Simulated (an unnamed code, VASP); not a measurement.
## Two plane-wave programs on GaSb

The input INCAR:

```
ALGO = Normal
DIPOL = 0.5 0.5 0.375
EDIFF = 1E-6
ENCUT = 400
GGA = PE
GGA_COMPAT = False
IDIPOL = 3
ISIF = 2
ISMEAR = 0
IVDW = 12
LASPH = True
LCHARG = False
LDIPOL = True
LREAL = False
LWAVE = False
NBANDS = 26
NELM = 120
NELMDL = -8
PREC = Accurate
SIGMA = 0.05
```

Contents of KPOINTS:

```
k-points
0
Gamma
  6 6 1
```

File POSCAR:

```
GaSb
1.0
    4.3491655765      0.0000000000      0.0000000000
   -2.1745827882      3.7664878745      0.0000000000
    0.0000000000      0.0000000000     18.9102903910
Ga Sb
2 2
Direct
    0.3333333333      0.6666666667      0.2752546411
    0.5000000000      1.0000000000      0.5119059618
    0.6666666667      0.3333333333      0.2379656741
    0.8333333333      0.6666666667      0.4746169948
```

Input for the unnamed code:

```yaml
crystal:
  lattice:
    - [4.3491655765, 0.0, 0.0]
    - [-2.1745827882, 3.7664878745, 0.0]
    - [0.0, 0.0, 18.910290391]
  atoms:
    - { symbol: Ga, position: [0.3333333333, 0.6666666667, 0.2752546411] }
    - { symbol: Sb, position: [0.6666666667, 0.3333333333, 0.2379656741] }
    - { symbol: Ga, position: [0.5, 1.0, 0.5119059618] }
    - { symbol: Sb, position: [0.8333333333, 0.6666666667, 0.4746169948] }
basis:
  ecutwfc: 420
kpoints:
  mp_grid: { grid: [6, 6, 1] }
hamiltonian:
  xc: pbe
  pseudopotentials: { kind: paw, paw: { folder: soft_1 } }
  dispersion: d3bj
scf:
  occupations: { method: gaussian, width: 0.05 }
output:
  forces: true
  eigenvalues: true
efield:
  axis: 3
  dipole_correction: true
  ramp_width: 0.04
```

Alike in both runs: task single point; functional PBE; dispersion D3(BJ); k mesh 6 × 6 × 1; occupations gaussian, width 0.05 eV; no spin polarisation.

```csv
,VASP,unnamed code
version,VASP 6.6.1,unnamed code
potentials or method,"VASP PAW PBE potentials, release 64 (Ga_d, Sb), cutoff 400 eV","scalar-relativistic, plane waves, PAW"
valence electrons in the cell,36,56
```

VASP gave:

```
gap on the k mesh at the Fermi level (eV) : 0.46
least direct gap on the mesh (eV)         : 0.51
rms of the force components (eV/Å)        : 0.063
```

Task: Which values does the unnamed code return?

Result: gap on the k mesh at the Fermi level (eV): 0.49; least direct gap on the mesh (eV): 0.53; rms of the force components (eV/Å): 0.057.

VASP's potentials hold 36 valence electrons a cell and the unnamed code's 56, so a difference there can come from the potentials and not from the codes.

Neither program's run includes spin-orbit coupling.

Cost of the runs:

- unnamed code: 14 s of wall time on 1 thread of an Arm Neoverse V2, started by `dft run input.yaml --threads 1 --pin off --max-ram 3072MiB --backend cpu --events-out ev --progress --plain --runs-dir out`.

Each time is that of a single run on a shared host, so it is rough. A run may also have computed things that aren't shown. The unnamed code was a development build.
